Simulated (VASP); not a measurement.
A run of VASP 6.6.1:

File INCAR:

```
PREC = Accurate
ENCUT = 520
EDIFF = 1E-6
ISMEAR = -1
SIGMA = 0.05
LREAL = Auto
LASPH = T
NELM = 60
ALGO = Normal
ISIF = 2
LWAVE = F
LCHARG = F
GGA = PS
NBANDS = 130
KPAR = 2
NCORE = 2
```

The input KPOINTS:

```
Automatic mesh
0
Gamma
  1 1 8
```

The input POSCAR:

```
Ge5H4
1.0
   14.5664000000    -14.5664000000      0.0000000000
    0.0000000000      0.0000000000     20.6000000000
   -2.8377960000     -2.8377960000      0.0000000000
Ge H
15 12
Direct
    0.3068960000      0.5000470000      0.0012160000
    0.6930550000      0.5000590000      0.0008130000
    0.4999960000      0.2957540000      0.5006070000
    0.4999680000      0.5706450000      0.5010790000
    0.4999620000      0.5018990000      0.0010790000
    0.3069370000      0.5666240000      0.5012010000
    0.6930200000      0.5666380000      0.5008190000
    0.5950470000      0.3649730000      0.5006610000
    0.5982380000      0.6371270000      0.5010470000
    0.5962680000      0.4325600000      0.0006930000
    0.6059760000      0.7035260000      0.0010390000
    0.4049360000      0.3649660000      0.5013630000
    0.4017090000      0.6371320000      0.5010110000
    0.4036630000      0.4325550000      0.0013210000
    0.3938700000      0.7035160000      0.0010160000
    0.2463750000      0.4552530000      0.0013190000
    0.7535400000      0.4552130000      0.0011410000
    0.4999200000      0.2507610000      0.1952900000
    0.5000890000      0.2505140000      0.8049770000
    0.2456120000      0.6104130000      0.5010360000
    0.7543610000      0.6104020000      0.5006450000
    0.6574740000      0.3227990000      0.5006090000
    0.5536110000      0.7572000000      0.0009790000
    0.6731650000      0.7370300000      0.0010550000
    0.3424960000      0.3228100000      0.5011910000
    0.3265990000      0.7368550000      0.0012840000
    0.4461400000      0.7572780000      0.0013560000
```

Potentials or basis: VASP PAW PBE potentials, release 64 (Ge_d, H).

Run with:

```sh
$ cat potpaw_PBE.64/Ge_d/POTCAR potpaw_PBE.64/H/POTCAR > POTCAR
$ mpirun -np 4 vasp_std > vasp.out
```

Hardware: 4 MPI ranks on Oxide Virtual Turin-like Processor, on a shared host.

Q: How long does it take, and how much memory?

A: Wall time 19 min on 4 MPI ranks on Oxide Virtual Turin-like Processor (shared host), peak memory 0.99 GiB a rank. Counts: scf iterations 27, k points 5.
